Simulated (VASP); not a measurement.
# SnS2 in VASP: single point with PBEsol

Aim: the single point of SnS2 with PBEsol.

All numbers are computed with VASP 6.6.1; they aren't measurements. Logs are shortened: lines on timing, memory, paths and dates and some standing lists are left out, and cuts for length are marked.

## (1) The cell of the first run

The cell holds a slab with vacuum, 9 atoms: a = 6.427 Å, b = 6.427 Å, c = 24.920 Å, α = 90.00°, β = 90.00°, γ = 120.00°.

## (2) Single point, PBEsol

INCAR

```
PREC = Accurate
ENCUT = 400
EDIFF = 1E-6
ISMEAR = 0
SIGMA = 0.04
LREAL = False
LASPH = True
NELM = 120
ALGO = Normal
ISIF = 2
LWAVE = False
LCHARG = False
LDIPOL = True
IDIPOL = 3
DIPOL = 0.5 0.5 0.640
GGA = PS
NBANDS = 49
GGA_COMPAT = False
NELMDL = -8
```

KPOINTS

```
regular mesh
0
Gamma
  6 6 1
```

POSCAR

```
SnS2
1.0
    6.4274940530      0.0000000000      0.0000000000
   -3.2137470265      5.5663731326      0.0000000000
    0.0000000000      0.0000000000     24.9200000000
S Sn
6 3
Direct
    0.6666670000      0.6666670000      0.5818724326
    0.3338558447      0.9989906217      0.5818714049
    1.0015463182      0.3340630988      0.5818716013
    0.3341309500      0.3327786630      0.6984379729
    1.0000675186      0.6664407576      0.6984117349
    0.6677973205      1.0005108074      0.6984392016
    0.3340540679      0.6665792362      0.6404337929
    0.0006701751     -0.0000459740      0.6402042980
    0.6672924396      0.3331941810      0.6401605772
```

Potentials or basis: VASP PAW PBE potentials, release 64 (S, Sn_d).

Launch:

```console
cat potpaw_PBE.64/S/POTCAR potpaw_PBE.64/Sn_d/POTCAR > POTCAR
mpirun -np 1 vasp_std > vasp.out
```

OUTCAR:

```text
PREC = Accurate
   ENCUT = 400
   EDIFF = 1E-6
   ISMEAR = 0
   LREAL = False
   LASPH = True
   NELM = 120
   ISIF = 2
   GGA = PS
   NELMDL = -8

 ion  position               nearest neighbor table
   1  0.667  0.667  0.582-   7 2.59   8 2.59   9 2.59
   2  0.334  0.999  0.582-   7 2.59   8 2.59   9 2.59
   3  0.002  0.334  0.582-   7 2.59   8 2.59   9 2.59
   4  0.334  0.333  0.698-   9 2.59   8 2.59   7 2.59
   5  0.000  0.666  0.698-   9 2.59   8 2.59   7 2.59
   6  0.668  0.001  0.698-   9 2.59   8 2.59   7 2.59
   7  0.334  0.667  0.640-   4 2.59   6 2.59   5 2.59   2 2.59   3 2.59   1 2.59   9 3.71   8 3.71
                             9 3.71   8 3.71   8 3.71   9 3.71
   8  0.001  1.000  0.640-   4 2.59   5 2.59   6 2.59   1 2.59   2 2.59   3 2.59   7 3.71   9 3.71
                             9 3.71   7 3.71   7 3.71   9 3.71
   9  0.667  0.333  0.640-   6 2.59   5 2.59   4 2.59   1 2.59   3 2.59   2 2.59   7 3.71   8 3.71
                             8 3.71   7 3.71   8 3.71   7 3.71

  LATTYP: Found a hexagonal cell.
 ALAT       =     6.4274940530
 C/A-ratio  =     3.8770942135

  Lattice vectors:

 A1 = (   6.4274940530,   0.0000000000,   0.0000000000)
 A2 = (  -3.2137470265,   5.5663731326,   0.0000000000)
 A3 = (   0.0000000000,   0.0000000000,  24.9200000000)

Analysis of symmetry for initial positions (statically):
=====================================================================
 Subroutine PRICEL returns:
 Original cell was already a primitive cell.

 Routine SETGRP: Setting up the symmetry group for a
 hexagonal supercell.

 Subroutine GETGRP returns: Found  1 space group operations
 (whereof  1 operations were pure point group operations)
 out of a pool of 24 trial point group operations.

The static configuration has the point symmetry C_1 .

Analysis of symmetry for dynamics (positions and initial velocities):
=====================================================================
 Subroutine PRICEL returns:
 Original cell was already a primitive cell.

 Routine SETGRP: Setting up the symmetry group for a
 hexagonal supercell.

 Subroutine GETGRP returns: Found  1 space group operations
 (whereof  1 operations were pure point group operations)
 out of a pool of 24 trial point group operations.

The dynamic configuration has the point symmetry C_1 .

 Subroutine INISYM returns: Found  1 space group operations
 (whereof  1 operations are pure point group operations),
 and found     1 'primitive' translations
[... 116 lines left out ...]
   NUPDOWN=      -1.0000    fix difference up-down
   EMIN   =  10.00;   EMAX   =-10.00  energy-range for DOS
   EFERMI =   0.00;   METHOD = LEGACY
   ISMEAR =     0;   SIGMA  =   0.04  broadening in eV -4-tet -1-fermi 0-gaus
   EFERMI_NEDOS =   21; number of points for ismear=-14 and -15
   IALGO  =     38    algorithm
   IMIX   =      4    mixing-type and parameters
     AMIX     =   0.40;   BMIX     =  1.00
     AMIX_MAG =   1.60;   BMIX_MAG =  1.00
  volume/ion in A,a.u.               =      99.06       668.52
  Fermi-wavevector in a.u.,A,eV,Ry     =   0.726751  1.373360  7.186150  0.528167
  Thomas-Fermi vector in A             =   1.817803
   LORBIT       =      0    0 simple, 1 ext, 2 COOP (PROOUT), +10 PAW based schemes
   GGA     = PS    functional components
   LHFCALC =     F    Hartree Fock is set to
   AEXX    =    0.0000 exact exchange contribution
   IVDW    =     0    specifies the selected vdW correction
   LEPSILON=     F    determine dielectric tensor
   LRPA    =     F    only Hartree local field effects (RPA)
 non-spin polarized calculation
 Gauss-broadening in eV      SIGMA  =   0.04
  energy-cutoff  :      400.00
  volume of cell :      891.58
 maximum number of plane-waves:     16269
 NGX is ok and might be reduce to    42
   NGX = 21   NGY = 21   NGZ = 81

 number of electron      78.0000015 magnetization

 dipolmoment           0.000000      0.000000     -0.003077 electrons x Angstroem

 Free energy of the ion-electron system (eV)
  ---------------------------------------------------
  ext. energy  EPLUGINS =         0.00000000
  ---------------------------------------------------
  free energy    TOTEN  =       -42.66360986 eV

  energy without entropy =      -42.66360986  energy(sigma->0) =      -42.66360986

 E-fermi :  -4.1091     XC(G=0):  -2.6371

 val. band max:       -4.2932105432   @ k =  -0.1667   0.3333   0.0000
 cond. band min:      -2.7239015639   @ k =   0.0000   0.5000   0.0000
 fundamental gap:      1.5693089793
 Fermi energy:        -4.1091028832

 k-point     1 :       0.0000    0.0000    0.0000
  band No.  band energies     occupation
      1     -24.9242      2.00000
      2     -24.9241      2.00000
      3     -24.9230      2.00000
      4     -24.9230      2.00000
      5     -24.8993      2.00000
      6     -24.8993      2.00000
[... 1029 lines left out ...]
     48       2.0303      0.00000
     49       2.3191      0.00000

------------------------ aborting loop because EDIFF is reached ----------------------------------------

 vacuum level on the upper side and lower side of the slab       (xc-potential included)        -0.013         0.002

  FORCE on cell =-STRESS in cart. coord.  units (eV):
  Direction    XX          YY          ZZ          XY          YZ          ZX
  --------------------------------------------------------------------------------------
  -------------------------------------------------------------------------------------
  Total       -3.5339258     -3.5340366     -0.2001256     -0.0000473     -0.0004130      0.0038930
  in kB       -6.3504715     -6.3506706     -0.3596262     -0.0000850     -0.0007422      0.0069958
  external PRESSURE =      -4.3535894 kB  Pullay stress =       0.0000000 kB

 VOLUME and BASIS-vectors are now :
 -----------------------------------------------------------------------------
  energy-cutoff  :      400.00
  volume of cell :      891.58
      direct lattice vectors                 reciprocal lattice vectors
     6.427494053  0.000000000  0.000000000     0.155581630  0.089825096  0.000000000
    -3.213747027  5.566373133  0.000000000     0.000000000  0.179650192  0.000000000
     0.000000000  0.000000000 24.920000000     0.000000000  0.000000000  0.040128411

 POSITION                                       TOTAL-FORCE (eV/Angst)
 -----------------------------------------------------------------------------------
      2.14250      3.71092     14.50026         0.017812     -0.001062      0.039676
     -1.06465      5.56075     14.50024        -0.008129      0.021859      0.039828
     -1.06366      1.85952     14.50024        -0.010687     -0.020696      0.039816
      1.07816      1.85237     17.40507        -0.005646      0.004486      0.010280
     -2.14134      3.70966     17.40442         0.007230      0.003024      0.014105
      4.29062      0.00284     17.40510        -0.000546     -0.007622      0.010090
      0.00491      3.71043     15.95961        -0.001702     -0.000112     -0.042164
     -3.20929      5.56612     15.95389         0.000858     -0.001307     -0.054587
      3.21822      1.85468     15.95280         0.000809      0.001430     -0.057045
 -----------------------------------------------------------------------------------
    total drift:                               -0.001322      0.000143      0.002890

  FREE ENERGIE OF THE ION-ELECTRON SYSTEM (eV)
  ---------------------------------------------------
  free  energy   TOTEN  =       -42.6636098573 eV

  energy  without entropy=      -42.6636098573  energy(sigma->0) =      -42.66360986

 vacuum level on the upper side and lower side of the slab         2.560         2.575
```

stdout:

```text
POSCAR found type information on POSCAR S Sn
 POSCAR found :  2 types and       9 ions
 scaLAPACK will be used
 -----------------------------------------------------------------------------
|                                                                             |
|                                                                             |
|     You enforced a specific xc type in the INCAR file but a different       |
|     I HOPE YOU KNOW WHAT YOU ARE DOING!                                     |
|                                                                             |
 -----------------------------------------------------------------------------

 LDA part: xc-table for (Slater+PW92), standard interpolation
 POSCAR, INCAR and KPOINTS ok, starting setup
 FFT: planning ... GRIDC
 FFT: planning ... GRID_SOFT
 FFT: planning ... GRID
 WAVECAR not read
 entering main loop
```

Run time: 32 min. Hardware: 1 thread of Intel Xeon 8259CL, shared host; peak memory 0.86 GiB.

What came out:

```yaml
Free_energy: -42.6636 eV
Largest_force: 0.057 eV/Å
Band_gap_on_the_k_mesh: 1.57 eV
```

Forces on the atoms (eV/Å):
```
S    0.018 -0.001  0.040
S   -0.008  0.022  0.040
S   -0.011 -0.021  0.040
S   -0.006  0.004  0.010
S    0.007  0.003  0.014
S   -0.001 -0.008  0.010
Sn  -0.002  0.000 -0.042
Sn   0.001 -0.001 -0.055
Sn   0.001  0.001 -0.057
```

Caveat: the PAW data sets were made with another functional, which shifts forces and pressure a little; spin-orbit coupling is left out, which moves the levels of the heavy elements.
